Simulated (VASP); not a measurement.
Write the native input for VASP 6.6.1 that does the following.

* Task: single point
* Functional: PBE
* Potentials or basis: VASP PAW PBE potentials, release 64 (Ag)
* Cutoff: 520 eV
* k mesh: 3 × 3 × 1
* Occupations: gaussian, width 0.1 eV
* Spin: no spin polarisation
* Dipole correction: no
* Further INCAR settings: LREAL = Auto; ALGO = Normal; EDIFF = 1e-06; NBANDS = 174

The structure of Ag lies in POSCAR:

```
Ag
1.0
    8.8034794258      0.0000000000      0.0000000000
    0.0000000000      8.8034794258      0.0000000000
    0.0000000000      0.0000000000     16.1500000000
Ag
28
Direct
    0.0000000000      0.0000000000      0.3715170279
    0.3333333172      0.0000000000      0.3715170279
    0.6666666344      0.0000000000      0.3715170279
    0.0000000000      0.3333333172      0.3715170279
    0.3333333172      0.3333333172      0.3715170279
    0.6666666344      0.3333333172      0.3715170279
    0.0000000000      0.6666666344      0.3715170279
    0.3333333172      0.6666666344      0.3715170279
    0.6666666344      0.6666666344      0.3715170279
    0.1677711651      0.1677784349      0.4970542415
    0.5000177529      0.1683293535      0.4970949845
    0.8321964130      0.1677836601      0.4970761610
    0.1683184487      0.5000091199      0.4970892260
    0.5000080976      0.5000041219      0.4968820433
    0.8316361800      0.5000079840      0.4971162848
    0.1677733233      0.8322058411      0.4970651393
    0.5000166170      0.8316478799      0.4971085449
    0.8321925509      0.8321989120      0.4970871827
    0.0000019311      0.0000010223      0.6209615480
    0.3341782104     -0.0000136310      0.6224916409
    0.6658117452     -0.0000156756      0.6224897833
   -0.0000281707      0.3341809366      0.6224910217
    0.4994806925      0.4997402490      0.7385906502
    0.6693661352      0.3306879995      0.6252198762
   -0.0000302153      0.6658140170      0.6224900929
    0.3306410862      0.6694207727      0.6251782663
    0.6692934367      0.6692778747      0.6252601238
    0.3305739537      0.3305504403      0.6251352322
```

One way to write it, as run:

INCAR

```
ALGO = Normal
EDIFF = 1E-6
ENCUT = 520
GGA = PE
ISIF = 2
ISMEAR = 0
LASPH = True
LCHARG = True
LELF = True
LREAL = Auto
LVHAR = True
LWAVE = False
NBANDS = 174
NELM = 100
PREC = Accurate
SIGMA = 0.1
```

KPOINTS

```
k-points
0
Gamma
  3 3 1
```

Potentials or basis: VASP PAW PBE potentials, release 64 (Ag).

Command:

```bash
$ cat potpaw_PBE.64/Ag/POTCAR > POTCAR
$ mpirun -np 1 vasp_std > vasp.out
```

Results of the run:

```yaml
Largest_force: 0.069 eV/Å
Band_gap_on_the_k_mesh: zero (band 154 reaches 0.90 eV, above the bottom of band 155 at -0.19 eV)
```

Wall time 47 min on 1 thread of Intel(R) Xeon(R) Platinum 8488C (Sapphire Rapids), on a shared host, peak memory 1.4 GiB.
